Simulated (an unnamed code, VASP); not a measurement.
# Pt in VASP and in the unnamed code

```
Pt
1.0
     2.73214    0.00000    0.00000
    -1.36607    2.36610    0.00000
     0.00000    0.00000    4.76932
Pt
2
Cartesian
  1.3661 0.7887 3.5770
  0.0000 1.5774 1.1923
```

Alike in both runs: functional r2SCAN; k mesh 9 × 9 × 4; occupations gaussian, width 0.1 eV; no spin polarisation.

The unnamed code relaxed the structure, and its values are those at the end. VASP's run is a single point on that final structure, the one shown.

|  | VASP | unnamed code |
| --- | --- | --- |
| version | VASP 6.6.1 | unnamed code |
| potentials or method | VASP PAW PBE potentials, release 64 (Pt) | scalar-relativistic, plane waves, PAW |
| plane-wave cutoff (eV) | 520 | 500 |
| valence electrons in the cell | 20 | 36 |

```tsv
	VASP	unnamed code	unnamed code less VASP
gap on the k mesh at the Fermi level (eV)	none	none	-
pressure (GPa)	0.7	0.1	-0.66
```

VASP's potentials were made for PBE, not for r2SCAN. A gap of «none» marks a metal or a gap that the smearing closes. The functional is the same, so the differences come from potentials, cutoffs and numerics. VASP's potentials hold 20 valence electrons a cell and the unnamed code's 36, so a difference there can come from the potentials and not from the codes.

Spin-orbit coupling is off throughout.
